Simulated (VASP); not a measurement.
# HCO2 (P1) in VASP: a series of runs

The runs below take HCO2 through single point, with PBE.

Program: VASP 6.6.1. These are calculated values, not measurements. Logs are shortened: lines on timing, memory, paths and dates and some standing lists are left out, and cuts for length are marked.

**1. The cell of the first run**

The typed cell holds 16 atoms: a = 5.380 Å, b = 6.073 Å, c = 5.500 Å, α = 90.00°, β = 115.80°, γ = 90.00°.

**2. Single point, PBE**

File INCAR:

```
SYSTEM = HCO2
PREC     = Accurate       ! precision mode
ENCUT    = 520            ! plane-wave cutoff, eV
EDIFF    = 1E-7           ! SCF threshold, eV
ISMEAR   = -1             ! smearing method
SIGMA    = 0.05           ! smearing width, eV
LREAL    = Auto         
LASPH    = .True.         ! aspherical terms in the spheres
NELM     = 100            ! most SCF steps
ALGO     = Normal         ! electronic algorithm
ISIF     = 2              ! what is computed and relaxed
LWAVE    = .False.        ! write WAVECAR
LCHARG   = .False.        ! write CHGCAR
GGA      = PE             ! functional
NBANDS   = 48             ! bands
```

File KPOINTS:

```
Automatic mesh
0
Gamma
  2 2 2
  0 0 0
```

File POSCAR:

```
HCO2
1.0
    5.3798660000      0.0000000000      0.0000000000
    0.0000000000      6.0727260000      0.0000000000
   -2.3937950000      0.0000000000      4.9518040000
H C O
4 4 8
Direct
    1.0655934953      0.4002485869      0.8750750232
   -0.0346953777      0.8608489828      0.6504498159
    0.0109453018      0.6413429488      0.1006703819
    0.9643712850      0.1375988312      0.3308087315
    0.3859600734      0.5054402257      1.0009685359
    0.6409624103      0.0207979086      0.5323312474
    0.6551705220      0.5165554975     -0.0521224184
    0.3415358119      1.0365690795      0.5442057077
    0.3868789331      0.5624656867      0.2209699738
    0.6475122055      0.1417649998      0.3558904997
    0.7001789252      0.3872890033      0.7889851860
    0.2743936592      0.9139882155      0.6881128575
    0.2051225502      0.3963623585      0.8040504026
    0.7951809956      0.8628414982      0.6946155381
    0.8361099524      0.6768788844      0.0973180683
    0.1635133493      0.1608997343      0.3503975521
```

Potentials or basis: VASP PAW PBE potentials, release 64 (H, C, O).

Started as:

```console
$ cat potpaw_PBE.64/H/POTCAR potpaw_PBE.64/C/POTCAR potpaw_PBE.64/O/POTCAR > POTCAR
$ mpirun -np 1 vasp_std > vasp.out
```

OUTCAR:

```text
SYSTEM = HCO2
   PREC = Accurate
   ENCUT = 520
   EDIFF = 1E-7
   ISMEAR = -1
   LREAL = Auto
   LASPH = .True.
   NELM = 100
   ISIF = 2
   GGA = PE

 ion  position               nearest neighbor table
   1  0.066  0.400  0.875-  13 0.99
   2  0.965  0.861  0.650-  14 1.04
   3  0.011  0.641  0.101-  15 0.96
   4  0.964  0.138  0.331-  16 1.04
   5  0.386  0.505  0.001-   9 1.26  13 1.28   7 1.60
   6  0.641  0.021  0.532-  10 1.23  14 1.33   8 1.64
   7  0.655  0.517  0.948-  11 1.27  15 1.37   5 1.60
   8  0.342  0.037  0.544-  12 1.25  16 1.32   6 1.64
   9  0.387  0.562  0.221-   5 1.26
  10  0.648  0.142  0.356-   6 1.23
  11  0.700  0.387  0.789-   7 1.27
  12  0.274  0.914  0.688-   8 1.25
  13  0.205  0.396  0.804-   1 0.99   5 1.28
  14  0.795  0.863  0.695-   2 1.04   6 1.33
  15  0.836  0.677  0.097-   3 0.96   7 1.37
  16  0.164  0.161  0.350-   4 1.04   8 1.32

  LATTYP: Found a simple monoclinic cell.
 ALAT       =     5.3798660000
 B/A-ratio  =     1.1287875943
 C/A-ratio  =     1.0223407280
 COS(beta)  =    -0.4352310134

  Lattice vectors:

 A1 = (   5.3798660000,   0.0000000000,   0.0000000000)
 A2 = (   0.0000000000,   6.0727260000,   0.0000000000)
 A3 = (  -2.3937950000,   0.0000000000,   4.9518040000)

Analysis of symmetry for initial positions (statically):
=====================================================================
 Subroutine PRICEL returns:
 Original cell was already a primitive cell.

 Routine SETGRP: Setting up the symmetry group for a
 simple monoclinic supercell.

 Subroutine GETGRP returns: Found  1 space group operations
 (whereof  1 operations were pure point group operations)
 out of a pool of  4 trial point group operations.

The static configuration has the point symmetry C_1 .

Analysis of symmetry for dynamics (positions and initial velocities):
=====================================================================
 Subroutine PRICEL returns:
 Original cell was already a primitive cell.

 Routine SETGRP: Setting up the symmetry group for a
 simple monoclinic supercell.

 Subroutine GETGRP returns: Found  1 space group operations
 (whereof  1 operations were pure point group operations)
 out of a pool of  4 trial point group operations.

The dynamic configuration has the point symmetry C_1 .

 Subroutine INISYM returns: Found  1 space group operations
 (whereof  1 operations are pure point group operations),
 and found     1 'primitive' translations

----------------------------------------------------------------------------------------

                                     Primitive cell

  volume of cell :     161.7777

  direct lattice vectors                    reciprocal lattice vectors
     5.379866000  0.000000000  0.000000000     0.185878236  0.000000000  0.089857028
     0.000000000  6.072726000  0.000000000     0.000000000  0.164670693  0.000000000
    -2.393795000  0.000000000  4.951804000     0.000000000  0.000000000  0.201946604

  length of vectors
     5.379866000  6.072726000  5.500056123     0.206458238  0.164670693  0.201946604

  position of ions in fractional coordinates (direct lattice)
     0.065593495  0.400248587  0.875075023
     0.965304622  0.860848983  0.650449816
     0.010945302  0.641342949  0.100670382
     0.964371285  0.137598831  0.330808731
     0.385960073  0.505440226  0.000968536
     0.640962410  0.020797909  0.532331247
[... 8 lines left out ...]
     0.836109952  0.676878884  0.097318068
     0.163513349  0.160899734  0.350397552

  ion indices of the primitive-cell ions
   primitive index   ion index
                 1           1
                 2           2
                 3           3
                 4           4
                 5           5
                 6           6
[... 8 lines left out ...]
                15          15
                16          16

----------------------------------------------------------------------------------------

 KPOINTS: Automatic mesh

Automatic generation of k-mesh.
 Grid dimensions read from file:
 generate k-points for:    2    2    2

 Generating k-lattice:

  Cartesian coordinates                     Fractional coordinates (reciprocal lattice)
     0.092939118  0.000000000  0.044928514     0.500000000  0.000000000 -0.000000000
     0.000000000  0.082335347  0.000000000     0.000000000  0.500000000  0.000000000
     0.000000000  0.000000000  0.100973302     0.000000000  0.000000000  0.500000000

  Length of vectors
     0.103229119  0.082335347  0.100973302

  Shift w.r.t. Gamma in fractional coordinates (k-lattice)
     0.000000000  0.000000000  0.000000000

 Subroutine IBZKPT returns following result:
 ===========================================

 Found      8 irreducible k-points:

 Following reciprocal coordinates:
            Coordinates               Weight
  0.000000  0.000000  0.000000      1.000000
  0.500000  0.000000  0.000000      1.000000
  0.000000  0.500000  0.000000      1.000000
[... 33 lines left out ...]
   PSTRESS=    0.0 pullay stress
   NELECT =      68.0000    total number of electrons
   NUPDOWN=      -1.0000    fix difference up-down
   EMIN   =  10.00;   EMAX   =-10.00  energy-range for DOS
   EFERMI =   0.00;   METHOD = LEGACY
   ISMEAR =    -1;   SIGMA  =   0.05  broadening in eV -4-tet -1-fermi 0-gaus
   EFERMI_NEDOS =   21; number of points for ismear=-14 and -15
   IALGO  =     38    algorithm
   IMIX   =      4    mixing-type and parameters
     AMIX     =   0.40;   BMIX     =  1.00
     AMIX_MAG =   1.60;   BMIX_MAG =  1.00
  volume/ion in A,a.u.               =      10.11        68.23
  Fermi-wavevector in a.u.,A,eV,Ry     =   1.226323  2.317415 20.461374  1.503869
  Thomas-Fermi vector in A             =   2.361328
   LORBIT       =      0    0 simple, 1 ext, 2 COOP (PROOUT), +10 PAW based schemes
   GGA     = PE    functional components
   LHFCALC =     F    Hartree Fock is set to
   AEXX    =    0.0000 exact exchange contribution
   IVDW    =     0    specifies the selected vdW correction
   LEPSILON=     F    determine dielectric tensor
   LRPA    =     F    only Hartree local field effects (RPA)
 non-spin polarized calculation
  energy-cutoff  :      520.00
  volume of cell :      161.78
 maximum number of plane-waves:      4370
   NGX = 19   NGY = 23   NGZ = 21

 number of electron      67.9999995 magnetization

 Free energy of the ion-electron system (eV)
  ---------------------------------------------------
  ext. energy  EPLUGINS =         0.00000000
  ---------------------------------------------------
  free energy    TOTEN  =      -104.32126015 eV

  energy without entropy =     -104.32126015  energy(sigma->0) =     -104.32126015

 E-fermi :   0.5153     XC(G=0):  -8.6234

 val. band max:       -0.6194578713   @ k =   0.5000   0.0000   0.0000
 cond. band min:       2.3738112028   @ k =   0.0000   0.5000   0.5000
 fundamental gap:      2.9932690741
 Fermi energy:         0.5152570069

 k-point     1 :       0.0000    0.0000    0.0000
  band No.  band energies     occupation
      1     -23.5641      2.00000
      2     -22.7741      2.00000
      3     -22.1943      2.00000
      4     -21.9235      2.00000
      5     -20.7063      2.00000
      6     -20.3931      2.00000
[... 38 lines left out ...]
     45       9.4386      0.00000
     46       9.8714      0.00000

 k-point     2 :       0.5000    0.0000    0.0000
  band No.  band energies     occupation
      1     -23.4727      2.00000
      2     -22.5557      2.00000
      3     -22.3378      2.00000
      4     -22.1514      2.00000
      5     -20.6107      2.00000
      6     -20.2920      2.00000
[... 38 lines left out ...]
     45       9.8877      0.00000
     46      10.0810      0.00000

 k-point     3 :       0.0000    0.5000    0.0000
  band No.  band energies     occupation
      1     -23.5540      2.00000
      2     -22.7821      2.00000
      3     -22.2002      2.00000
      4     -21.9314      2.00000
      5     -20.6908      2.00000
      6     -20.3910      2.00000
[... 234 lines left out ...]
     45       9.4606      0.00000
     46       9.9725      0.00000

 k-point     8 :       0.5000    0.5000    0.5000
  band No.  band energies     occupation
      1     -23.4671      2.00000
      2     -22.5304      2.00000
      3     -22.3186      2.00000
      4     -22.2081      2.00000
      5     -20.5942      2.00000
      6     -20.2981      2.00000
[... 38 lines left out ...]
     45      10.1038      0.00000
     46      10.4859      0.00000
 [bands above 46 left out]

------------------------ aborting loop because EDIFF is reached ----------------------------------------

  FORCE on cell =-STRESS in cart. coord.  units (eV):
  Direction    XX          YY          ZZ          XY          YZ          ZX
  --------------------------------------------------------------------------------------
  -------------------------------------------------------------------------------------
  Total       -0.9311581     -0.8804303     -2.4702800      2.1201586     -0.8414920      2.4980189
  in kB       -9.2217939     -8.7194076    -24.4646029     20.9971493     -8.3337789     24.7393178
  external PRESSURE =     -14.1352681 kB  Pullay stress =       0.0000000 kB

 VOLUME and BASIS-vectors are now :
 -----------------------------------------------------------------------------
  energy-cutoff  :      520.00
  volume of cell :      161.78
      direct lattice vectors                 reciprocal lattice vectors
     5.379866000  0.000000000  0.000000000     0.185878236  0.000000000  0.089857028
     0.000000000  6.072726000  0.000000000     0.000000000  0.164670693  0.000000000
    -2.393795000  0.000000000  4.951804000     0.000000000  0.000000000  0.201946604

 POSITION                                       TOTAL-FORCE (eV/Angst)
 -----------------------------------------------------------------------------------
     -1.74187      2.43060      4.33320        -1.706145     -1.119056     -1.295074
      3.63617      5.22770      3.22090        -0.256495     -0.003948      0.718705
     -0.18210      3.89470      0.49850         1.794621     -0.071046      0.360643
      4.39630      0.83560      1.63810         0.782754      0.228389      0.477682
      2.07409      3.06940      0.00480         3.788267      0.901469      2.836513
      2.17400      0.12630      2.63600        -3.910495      0.242904     -0.476458
[... 8 lines left out ...]
      4.26520      4.11050      0.48190        -2.896445     -1.748734     -0.164022
      0.04090      0.97710      1.73510        -0.537659     -0.261540     -0.317246
 -----------------------------------------------------------------------------------
    total drift:                               -0.006754      0.000384     -0.010170

  FREE ENERGIE OF THE ION-ELECTRON SYSTEM (eV)
  ---------------------------------------------------
  free  energy   TOTEN  =      -104.3212601456 eV

  energy  without entropy=     -104.3212601455  energy(sigma->0) =     -104.32126015
```

Run time: 98 s. Hardware: 1 thread of Intel Xeon Platinum 8375C at 2.90GHz (Ice Lake), shared host; peak memory 0.27 GiB.

What came out:

| Quantity | Value |
| --- | --- |
| Free energy | -104.3213 eV |
| Pressure | -1.4 GPa |
| Largest force | 4.818 eV/Å |
| Band gap on the k mesh | 2.99 eV, indirect (least direct gap 3.04 eV) |

Forces on the atoms (eV/Å):
```
H   -1.706 -1.119 -1.295
H   -0.256 -0.004  0.719
H    1.795 -0.071  0.361
H    0.783  0.228  0.478
C    3.788  0.901  2.837
C   -3.910  0.243 -0.476
C    1.141  0.188 -0.123
C    0.234 -1.348 -0.069
O    0.368  0.123 -2.615
O    1.887 -1.076  0.572
O   -1.641  1.944  2.597
O    0.758  0.304 -0.229
O   -1.341  0.023 -0.221
O    1.537  1.674 -2.054
O   -2.896 -1.749 -0.164
O   -0.538 -0.262 -0.317
```

Levels at points of the mesh, in eV from the valence-band top:
```
           k point  band 32  band 33  band 34  band 35  band 36  band 37
(0.00, 0.00, 0.00)    -1.45    -0.77    -0.53     3.00     3.59     5.70
(0.50, 0.00, 0.00)    -1.35    -0.35     0.00     3.11     3.79     5.53
(0.00, 0.50, 0.00)    -1.46    -0.79    -0.52     3.20     3.48     5.75
(0.50, 0.50, 0.00)    -1.54    -0.31    -0.03     3.22     3.72     5.59
(0.00, 0.00, 0.50)    -1.47    -0.84    -0.49     3.00     3.45     5.82
(0.50, 0.00, 0.50)    -1.40    -0.36    -0.03     3.02     3.69     5.69
(0.00, 0.50, 0.50)    -1.55    -0.81    -0.55     2.99     3.40     5.87
(0.50, 0.50, 0.50)    -1.49    -0.39    -0.07     3.07     3.71     5.81
```

Caveat: the k points lie up to 0.65 Å⁻¹ apart; forces of over 1 eV/Å act on the atoms, so gaps and moduli don't describe the material at rest.

(Part 1 of 2 ends here.)
